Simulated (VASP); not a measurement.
# ZrS2 in VASP: single point with r2SCAN

Aim: the single point of ZrS2 with r2SCAN.

All numbers are computed with VASP 6.6.1; they aren't measurements. Logs are shortened: lines on timing, memory, paths and dates and some standing lists are left out, and cuts for length are marked.

## (1) The cell of the first run

The typed cell holds 3 atoms: a = 4.751 Å, b = 4.751 Å, c = 3.105 Å, α = 90.00°, β = 90.00°, γ = 120.00°.

## (2) Single point, r2SCAN

Input file POSCAR:

```
ZrS2
1.0
    4.7506320000      0.0000000000      0.0000000000
   -2.3753160000      4.1141710000      0.0000000000
    0.0000000000      0.0000000000      3.1054910000
S Zr
2 1
Direct
    0.3333000000      0.6667000000      0.4500000000
    0.6667000000      0.3333000000      0.5500000000
    0.0000000000      0.0000000000      0.0000000000
```

Input file INCAR.step1:

```
PREC = Accurate
ENCUT = 550
ISMEAR = -1
SIGMA = 0.1
LREAL = F
LASPH = T
NELM = 120
NBANDS = 19
GGA = PE
ALGO = Normal
EDIFF = 1E-5
LWAVE = T
LCHARG = F
GGA_COMPAT = F
```

Input file INCAR.step2:

```
PREC = Accurate
ENCUT = 550
EDIFF = 1E-6
ISMEAR = -1
SIGMA = 0.1
LREAL = F
LASPH = T
NELM = 120
ALGO = Normal
ISIF = 2
LWAVE = F
LCHARG = F
METAGGA = R2SCAN
LMIXTAU = T
NBANDS = 19
ISTART = 1
GGA_COMPAT = F
```

Input file KPOINTS:

```
Automatic mesh
0
Gamma
  8 8 11
```

Potentials or basis: VASP PAW PBE potentials, release 64 (S, Zr_sv).

Launch:

```console
$ cat potpaw_PBE.64/S/POTCAR potpaw_PBE.64/Zr_sv/POTCAR > POTCAR
$ cp INCAR.step1 INCAR
$ mpirun -np 1 vasp_std > vasp.out
$ cp INCAR.step2 INCAR
$ mpirun -np 1 vasp_std > vasp.out
```

OUTCAR:

```text
PREC = Accurate
   ENCUT = 550
   EDIFF = 1E-6
   ISMEAR = -1
   LREAL = F
   LASPH = T
   NELM = 120
   ISIF = 2
   METAGGA = R2SCAN
   ISTART = 1

 ion  position               nearest neighbor table
   1  0.333  0.667  0.450-   2 2.76   2 2.76   2 2.76   3 3.08   3 3.08   3 3.08   3 3.23   3 3.23
                             3 3.23
   2  0.667  0.333  0.550-   1 2.76   1 2.76   1 2.76   3 3.08   3 3.08   3 3.08   3 3.23   3 3.23
                             3 3.23
   3  0.000  0.000  0.000-   1 3.08   2 3.08   2 3.08   1 3.08   2 3.08   1 3.08   2 3.23   1 3.23
                             2 3.23   1 3.23   2 3.23   1 3.23

  LATTYP: Found a hexagonal cell.
 ALAT       =     4.7506320000
 C/A-ratio  =     0.6537006024

  Lattice vectors:

 A1 = (   4.7506320000,   0.0000000000,   0.0000000000)
 A2 = (  -2.3753160000,   4.1141710000,   0.0000000000)
 A3 = (   0.0000000000,   0.0000000000,   3.1054910000)

Analysis of symmetry for initial positions (statically):
=====================================================================
 Subroutine PRICEL returns:
 Original cell was already a primitive cell.

 Routine SETGRP: Setting up the symmetry group for a
 hexagonal supercell.

 Subroutine GETGRP returns: Found  4 space group operations
 (whereof  4 operations were pure point group operations)
 out of a pool of 24 trial point group operations.

The static configuration has the point symmetry C_2h.

Analysis of symmetry for dynamics (positions and initial velocities):
=====================================================================
 Subroutine PRICEL returns:
 Original cell was already a primitive cell.

 Routine SETGRP: Setting up the symmetry group for a
 hexagonal supercell.

 Subroutine GETGRP returns: Found  4 space group operations
 (whereof  4 operations were pure point group operations)
 out of a pool of 24 trial point group operations.

The dynamic configuration has the point symmetry C_2h.

 Subroutine INISYM returns: Found  4 space group operations
 (whereof  4 operations are pure point group operations),
 and found     1 'primitive' translations

----------------------------------------------------------------------------------------

                                     Primitive cell

  volume of cell :      60.6965

  direct lattice vectors                    reciprocal lattice vectors
     4.750632000  0.000000000  0.000000000     0.210498308  0.121531166  0.000000000
    -2.375316000  4.114171000  0.000000000     0.000000000  0.243062333  0.000000000
     0.000000000  0.000000000  3.105491000     0.000000000  0.000000000  0.322010271

  length of vectors
     4.750632000  4.750634602  3.105491000     0.243062466  0.243062333  0.322010271

  position of ions in fractional coordinates (direct lattice)
     0.333300000  0.666700000  0.450000000
     0.666700000  0.333300000  0.550000000
     0.000000000  0.000000000  0.000000000

  ion indices of the primitive-cell ions
   primitive index   ion index
                 1           1
                 2           2
                 3           3

----------------------------------------------------------------------------------------

 KPOINTS: Automatic mesh

Automatic generation of k-mesh.
 Grid dimensions read from file:
 generate k-points for:    8    8   11

 Generating k-lattice:

  Cartesian coordinates                     Fractional coordinates (reciprocal lattice)
     0.026312289  0.015191396  0.000000000     0.125000000 -0.000000000  0.000000000
     0.000000000  0.030382792  0.000000000     0.000000000  0.125000000  0.000000000
     0.000000000  0.000000000  0.029273661     0.000000000  0.000000000  0.090909091

  Length of vectors
     0.030382808  0.030382792  0.029273661

  Shift w.r.t. Gamma in fractional coordinates (k-lattice)
     0.000000000  0.000000000  0.000000000

 Subroutine IBZKPT returns following result:
 ===========================================

 Found    201 irreducible k-points:

 Following reciprocal coordinates:
            Coordinates               Weight
  0.000000  0.000000  0.000000      1.000000
  0.125000 -0.000000  0.000000      4.000000
 -0.125000  0.125000  0.000000      2.000000
  0.250000 -0.000000  0.000000      4.000000
 -0.250000  0.250000  0.000000      2.000000
  0.375000 -0.000000  0.000000      4.000000
[... 16 lines left out ...]
  0.125000 -0.000000  0.090909      4.000000
  0.000000  0.125000  0.090909      4.000000
 [... further k-points ...]
   k-points           NKPTS =    201   k-points in BZ     NKDIM =    201   number of bands    NBANDS=     19
   number of dos      NEDOS =    301   number of ions     NIONS =      3
   total plane-waves  NPLWV =  31104
   dimension x,y,z NGX =    36 NGY =   36 NGZ =   24
   dimension x,y,z NGXF=    72 NGYF=   72 NGZF=   48
   ions per type =               2   1
   NGX,Y,Z   is equivalent  to a cutoff of  12.60, 12.60, 12.85 a.u.
   NGXF,Y,Z  is equivalent  to a cutoff of  25.20, 25.20, 25.70 a.u.
 SYSTEM =  unknown system
   PREC   = accura    normal or accurate (medium, high low for compatibility)
   ISTART =      1    job   : 0-new  1-cont  2-samecut
   ICHARG =      0    charge: 1-file 2-atom 10-const
   ISPIN  =      1    spin polarized calculation?
   LNONCOLLINEAR =      F non collinear calculations
   LSORBIT =      F    spin-orbit coupling
   LASPH  =      T    aspherical Exc in radial PAW
   ENCUT  =  550.0 eV  40.42 Ry    6.36 a.u.   9.08  9.08  5.94*2*pi/ulx,y,z
   NELM   =    120;   NELMIN=  2; NELMDL=  0     # of ELM steps
   EDIFF  = 0.1E-05   stopping-criterion for ELM
   LREAL  =      F    real-space projection
   EDIFFG = 0.1E-04   stopping-criterion for IOM
   NSW    =      0    number of steps for IOM
   IBRION =     -1    ionic relax: 0-MD 1-quasi-New 2-CG
   NFREE  =      0    steps in history (QN), initial steepest desc. (CG)
   ISIF   =      2    stress and relaxation
   ISYM   =      2    0-nonsym 1-usesym 2-fastsym
   POTIM  = 0.5000    time-step for ionic-motion
   TEBEG  =    0.0;   TEEND  =   0.0 temperature during run
   PSTRESS=    0.0 pullay stress
   NELECT =      24.0000    total number of electrons
   NUPDOWN=      -1.0000    fix difference up-down
   EMIN   =  10.00;   EMAX   =-10.00  energy-range for DOS
   EFERMI =   0.00;   METHOD = LEGACY
   ISMEAR =    -1;   SIGMA  =   0.10  broadening in eV -4-tet -1-fermi 0-gaus
   EFERMI_NEDOS =   21; number of points for ismear=-14 and -15
   IALGO  =     38    algorithm
   IMIX   =      4    mixing-type and parameters
     AMIX     =   0.40;   BMIX     =  1.00
     AMIX_MAG =   1.60;   BMIX_MAG =  1.00
  volume/ion in A,a.u.               =      20.23       136.53
  Fermi-wavevector in a.u.,A,eV,Ry     =   1.201593  2.270681 19.644429  1.443825
  Thomas-Fermi vector in A             =   2.337397
   LORBIT       =      0    0 simple, 1 ext, 2 COOP (PROOUT), +10 PAW based schemes
   METAGGA = R2SCAN    functional components
   LHFCALC =     F    Hartree Fock is set to
   AEXX    =    0.0000 exact exchange contribution
   IVDW    =     0    specifies the selected vdW correction
   LEPSILON=     F    determine dielectric tensor
   LRPA    =     F    only Hartree local field effects (RPA)
 non-spin polarized calculation
  energy-cutoff  :      550.00
  volume of cell :       60.70
 maximum number of plane-waves:      1800
   NGX = 19   NGY = 19   NGZ = 11

 number of electron      23.9999999 magnetization

 Free energy of the ion-electron system (eV)
  ---------------------------------------------------
  ext. energy  EPLUGINS =         0.00000000
  ---------------------------------------------------
  free energy    TOTEN  =       -39.72490779 eV

  energy without entropy =      -39.67500475  energy(sigma->0) =      -39.69995627

 E-fermi :   7.2884     XC(G=0): -11.1411

 val. band max:        7.2862330554   @ k =   0.1250   0.5000   0.3636
 cond. band min:       7.3034748471   @ k =  -0.3750  -0.1250   0.1818
 fundamental gap:      0.0172417917
 Fermi energy:         7.2884302237

 k-point     1 :       0.0000    0.0000    0.0000
  band No.  band energies     occupation
      1     -44.7176      2.00000
      2     -22.0244      2.00000
      3     -22.0244      2.00000
      4     -21.4624      2.00000
      5      -8.0392      2.00000
      6      -4.4109      2.00000
[... 11 lines left out ...]
     18      10.7330      0.00000
     19      15.8166      0.00000

 k-point     2 :       0.1250   -0.0000    0.0000
  band No.  band energies     occupation
      1     -44.7175      2.00000
      2     -22.0269      2.00000
      3     -22.0249      2.00000
      4     -21.4622      2.00000
      5      -7.9384      2.00000
      6      -4.6263      2.00000
[... 11 lines left out ...]
     18      11.1736      0.00000
     19      15.5960      0.00000

 k-point     3 :      -0.1250    0.1250    0.0000
  band No.  band energies     occupation
      1     -44.7175      2.00000
      2     -22.0269      2.00000
      3     -22.0249      2.00000
      4     -21.4622      2.00000
      5      -7.9384      2.00000
      6      -4.6261      2.00000
[... 11 lines left out ...]
     18      11.1737      0.00000
     19      15.5964      0.00000

 k-point     4 :       0.2500   -0.0000    0.0000
  band No.  band energies     occupation
      1     -44.7174      2.00000
      2     -22.0329      2.00000
      3     -22.0261      2.00000
      4     -21.4619      2.00000
      5      -7.6531      2.00000
      6      -5.1398      2.00000
[... 407 lines left out ...]
     18      11.0785      0.00000
     19      16.3261      0.00000

 k-point    23 :       0.1250   -0.0000    0.0909
  band No.  band energies     occupation
      1     -44.7121      2.00000
      2     -22.0211      2.00000
      3     -22.0192      2.00000
      4     -21.5184      2.00000
      5      -7.8563      2.00000
      6      -4.5601      2.00000
[... 11 lines left out ...]
     18      11.5970      0.00000
     19      16.0534      0.00000

 k-point    24 :       0.0000    0.1250    0.0909
  band No.  band energies     occupation
      1     -44.7121      2.00000
      2     -22.0211      2.00000
      3     -22.0192      2.00000
      4     -21.5184      2.00000
      5      -7.8567      2.00000
      6      -4.5583      2.00000
[... 11 lines left out ...]
     18      11.6256      0.00000
     19      15.8327      0.00000

 [... further k-points ...]

------------------------ aborting loop because EDIFF is reached ----------------------------------------

  FORCE on cell =-STRESS in cart. coord.  units (eV):
  Direction    XX          YY          ZZ          XY          YZ          ZX
  --------------------------------------------------------------------------------------
  -------------------------------------------------------------------------------------
  Total       -6.0641628     -6.0591479     -2.0955471      0.0043507     -0.0003318      0.0005746
  in kB     -160.0727584   -159.9403832    -55.3151385      0.1148426     -0.0087580      0.0151681
  external PRESSURE =    -125.1094267 kB  Pullay stress =       0.0000000 kB

 VOLUME and BASIS-vectors are now :
 -----------------------------------------------------------------------------
  energy-cutoff  :      550.00
  volume of cell :       60.70
      direct lattice vectors                 reciprocal lattice vectors
     4.750632000  0.000000000  0.000000000     0.210498308  0.121531166  0.000000000
    -2.375316000  4.114171000  0.000000000     0.000000000  0.243062333  0.000000000
     0.000000000  0.000000000  3.105491000     0.000000000  0.000000000  0.322010271

 POSITION                                       TOTAL-FORCE (eV/Angst)
 -----------------------------------------------------------------------------------
     -0.00024      2.74292      1.39747         0.000654     -0.000377     -0.077249
      2.37555      1.37125      1.70802        -0.000654      0.000377      0.077249
      0.00000      0.00000      0.00000         0.000000      0.000000      0.000000
 -----------------------------------------------------------------------------------
    total drift:                               -0.000000     -0.000000      0.000000

  FREE ENERGIE OF THE ION-ELECTRON SYSTEM (eV)
  ---------------------------------------------------
  free  energy   TOTEN  =       -39.7249077854 eV

  energy  without entropy=      -39.6750047463  energy(sigma->0) =      -39.69995627
```

Run time: 8 min. Hardware: 1 thread of Oxide Virtual Turin-like, shared host; peak memory 0.32 GiB.

What came out:

* Free energy: -39.7249 eV
* Pressure: -12.5 GPa
* Largest force: 0.077 eV/Å
* Band gap on the k mesh: zero (bands 12 and 13 overlap by 0.75 eV)

Forces in eV/Å, atoms in the order of the input:
```
S    0.001  0.000 -0.077
S   -0.001  0.000  0.077
Zr   0.000  0.000  0.000
```

Caveat: the stress differs along the axes, from -16 to -6 GPa; the PAW data sets were made with another functional, which shifts forces and pressure a little.
